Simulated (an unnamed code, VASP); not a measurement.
Two plane-wave programs on ScB2Sb3

The input INCAR:

```
PREC = Accurate
ENCUT = 520
EDIFF = 1E-7
ISMEAR = 0
SIGMA = 0.1
LREAL = F
LASPH = T
NELM = 100
ALGO = Fast
ISIF = 2
LWAVE = F
LCHARG = F
GGA = PE
NBANDS = 44
```

KPOINTS

```
Automatic mesh
0
Gamma
  4 6 2
```

POSCAR

```
ScB2Sb3
1.0
    4.9489188314      0.0000000000      0.0000000000
    0.0000000000      3.6249459887      0.0000000000
   -0.1803953689      0.0000000000     12.6564394987
Sc B Sb
2 4 6
Direct
    0.2146934940      0.0000000000      0.2105797422
    0.8235037639      0.0000000000      0.7394983674
    0.7003453124      0.0000000000      0.1360236517
    0.2070067470      0.0000000000      0.6261639526
    0.9147735046      0.0000000000      0.3919101337
    0.4222155730      0.0000000000      0.8844530379
    0.9297315407      0.0000000000      0.9717498612
    0.3840638095      0.0000000000      0.4581595785
    0.7610030986      0.5000000000      0.2639919094
    0.3304014842      0.5000000000      0.7541175617
    0.4213822552      0.5000000000      0.0302657211
    0.8908794169      0.5000000000      0.5330864824
```

Input for the unnamed code:

```yaml
crystal:
  lattice:
    - [4.9489188314, 0.0, 0.0]
    - [0.0, 3.6249459887, 0.0]
    - [-0.1803953689, 0.0, 12.6564394987]
  atoms:
    - { symbol: Sc, position: [0.214693494, 0.0, 0.2105797422] }
    - { symbol: Sc, position: [0.8235037639, 0.0, 0.7394983674] }
    - { symbol: B, position: [0.7003453124, 0.0, 0.1360236517] }
    - { symbol: B, position: [0.207006747, 0.0, 0.6261639526] }
    - { symbol: B, position: [0.9147735046, 0.0, 0.3919101337] }
    - { symbol: B, position: [0.422215573, 0.0, 0.8844530379] }
    - { symbol: Sb, position: [0.9297315407, 0.0, 0.9717498612] }
    - { symbol: Sb, position: [0.3840638095, 0.0, 0.4581595785] }
    - { symbol: Sb, position: [0.7610030986, 0.5, 0.2639919094] }
    - { symbol: Sb, position: [0.3304014842, 0.5, 0.7541175617] }
    - { symbol: Sb, position: [0.4213822552, 0.5, 0.0302657211] }
    - { symbol: Sb, position: [0.8908794169, 0.5, 0.5330864824] }
basis:
  ecutwfc: 420
kpoints:
  mp_grid: { grid: [4, 6, 2] }
hamiltonian:
  xc: pbe
scf:
  occupations: { method: gaussian, width: 0.1 }
  lower_state_search: "off"
output:
  forces: true
  stress: true
  eigenvalues: true
```

Change from the starting cell: the structure that the rattled cell fell into.

Alike in both runs: task single point; functional PBE; k mesh 4 × 6 × 2; occupations gaussian, width 0.1 eV; no spin polarisation.

```csv
,VASP,unnamed code
version,VASP 6.6.1,unnamed code
potentials or method,"VASP PAW PBE potentials, release 64 (Sc_sv, B, Sb)","scalar-relativistic, plane waves, PAW"
plane-wave cutoff (eV),520,420
valence electrons in the cell,64,124
```

```tsv
	VASP	unnamed code	unnamed code less VASP
gap on the k mesh at the Fermi level (eV)	none	none	-
pressure (GPa)	0.2	0.1	-0.09
traceless stress, the component that is largest in VASP (GPa)	-0.35	-0.31	+0.040
rms of the force components (eV/Å)	0.066	0.065	-0.0006
```

Atom by atom the forces differ by 0.011 eV/Å (rms over components). A gap of «none» marks a metal or a gap that the smearing closes. VASP's potentials hold 64 valence electrons a cell and the unnamed code's 124, so a difference there can come from the potentials and not from the codes.

Neither program's run includes spin-orbit coupling.

Time and hardware:

- unnamed code: 28 s of wall time on 1 thread of an Intel Xeon at 2.7 GHz, started by `dft run input.yaml --threads 1 --pin off --max-ram 2560MiB --backend cpu --events-out ev --progress --plain --runs-dir out`.

Each run was timed once on a host shared with other jobs, which can slow it. A run may also have computed things that aren't shown. The unnamed code was a development build. These times show the scale of the cost.
